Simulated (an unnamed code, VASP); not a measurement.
# HfW14: VASP beside the unnamed code

The input INCAR:

```
ALGO     = Normal         # electronic algorithm
EDIFF    = 1E-6           # SCF threshold, eV
ENCUT    = 400            # plane-wave cutoff, eV
GGA_COMPAT= F            
ISIF     = 2              # what is computed and relaxed
ISMEAR   = 1              # smearing method
LASPH    = T              # aspherical terms in the spheres
LCHARG   = F              # write CHGCAR
LREAL    = F              # projectors in reciprocal space
LWAVE    = F              # write WAVECAR
NBANDS   = 116            # bands
NELM     = 120            # most SCF steps
PREC     = Accurate       # precision mode
SIGMA    = 0.1            # smearing width, eV
```

The input KPOINTS:

```
k-points
0
Gamma
  3 3 3
```

The input POSCAR:

```
HfW14
1.0
    6.3684112200      0.0000000000      0.0000000000
    0.0000000000      6.3684112200      0.0000000000
    0.0000000000      0.0000000000      6.3684112200
W Hf
14 1
Direct
   -0.0008513200     -0.0024337100     -0.0019862900
   -0.0000640700     -0.0016500600      0.5019452800
    0.2477037600      0.2461274700      0.7541243000
   -0.0000731400      0.5015024400     -0.0012098900
    0.2476980100      0.7536918000      0.2465881300
   -0.0094131400      0.5043287300      0.5047745200
    0.2543735000      0.7417974600      0.7422610000
    0.5030918600     -0.0016637600     -0.0012093400
    0.7552901000      0.2461268700      0.2465885100
    0.5059130200     -0.0109956900      0.5047668100
    0.7433704900      0.2527869200      0.7422584000
    0.5059082000      0.5043224600     -0.0105491300
    0.7433727400      0.7417916600      0.2532262900
    0.7511758700      0.7495820200      0.7500076500
    0.2691204000      0.2675360300      0.2679715900
```

Input for the unnamed code:

```yaml
crystal:
  lattice:
    - [6.36841122, 0.0, 0.0]
    - [0.0, 6.36841122, 0.0]
    - [0.0, 0.0, 6.36841122]
  atoms:
    - { symbol: W, position: [-0.00085132, -0.00243371, -0.00198629] }
    - { symbol: Hf, position: [0.2691204, 0.26753603, 0.26797159] }
    - { symbol: W, position: [-6.407e-05, -0.00165006, 0.50194528] }
    - { symbol: W, position: [0.24770376, 0.24612747, 0.7541243] }
    - { symbol: W, position: [-7.314e-05, 0.50150244, -0.00120989] }
    - { symbol: W, position: [0.24769801, 0.7536918, 0.24658813] }
    - { symbol: W, position: [-0.00941314, 0.50432873, 0.50477452] }
    - { symbol: W, position: [0.2543735, 0.74179746, 0.742261] }
    - { symbol: W, position: [0.50309186, -0.00166376, -0.00120934] }
    - { symbol: W, position: [0.7552901, 0.24612687, 0.24658851] }
    - { symbol: W, position: [0.50591302, -0.01099569, 0.50476681] }
    - { symbol: W, position: [0.74337049, 0.25278692, 0.7422584] }
    - { symbol: W, position: [0.5059082, 0.50432246, -0.01054913] }
    - { symbol: W, position: [0.74337274, 0.74179166, 0.25322629] }
    - { symbol: W, position: [0.75117587, 0.74958202, 0.75000765] }
basis:
  ecutwfc: 420
  xc_grid: 2
hamiltonian:
  xc: lda
  pseudopotentials: { kind: paw, paw: { folder: soft_1 } }
kpoints:
  mp_grid: { grid: [3, 3, 3] }
scf:
  occupations: { method: methfessel_paxton, width: 0.1 }
  max_iter: 160
output:
  forces: true
  eigenvalues: true
checkpoint:
  write: "../q0.start.lda.run"
  compress: false
  write_wavefunctions: false
  write_every: 100000
```

Alike in both runs: task single point; functional LDA; k mesh 3 × 3 × 3; occupations methfessel-paxton of order 1, width 0.1 eV; no spin polarisation.

|  | VASP | unnamed code |
| --- | --- | --- |
| version | VASP 6.6.1 | unnamed code |
| potentials or method | VASP PAW LDA potentials, release 64 (W_sv, Hf_pv) | plane-wave PAW DFT |
| plane-wave cutoff (eV) | 400 | 420 |
| valence electrons in the cell | 206 | 222 |

VASP gave:

```
rms of the force components (eV/Å) : 0.058
```

Problem. Which values does the unnamed code return?

Solution. rms of the force components (eV/Å): 0.074.

The unnamed code warns that its potentials were made for another functional, while VASP's fit it. LDA's correlation is that of Perdew and Zunger in VASP and of Perdew and Wang (1992) in the unnamed code. VASP's potentials hold 206 valence electrons a cell and the unnamed code's 222, so a difference there can come from the potentials and not from the codes. The unnamed code's warnings: structure snapped to symmetry.

Neither program's run includes spin-orbit coupling.

Run times:

- unnamed code: 8.1 s of wall time on 8 threads of an Arm Neoverse V1, started by `dft run input.yaml --threads 8 --pin off --max-ram 18841MiB --backend cpu --events-out ev --progress --plain --runs-dir out`.

Each run was timed once on a host shared with other jobs, which can slow it. A run may also have computed things that aren't shown. The unnamed code was a development build. These times show the scale of the cost.
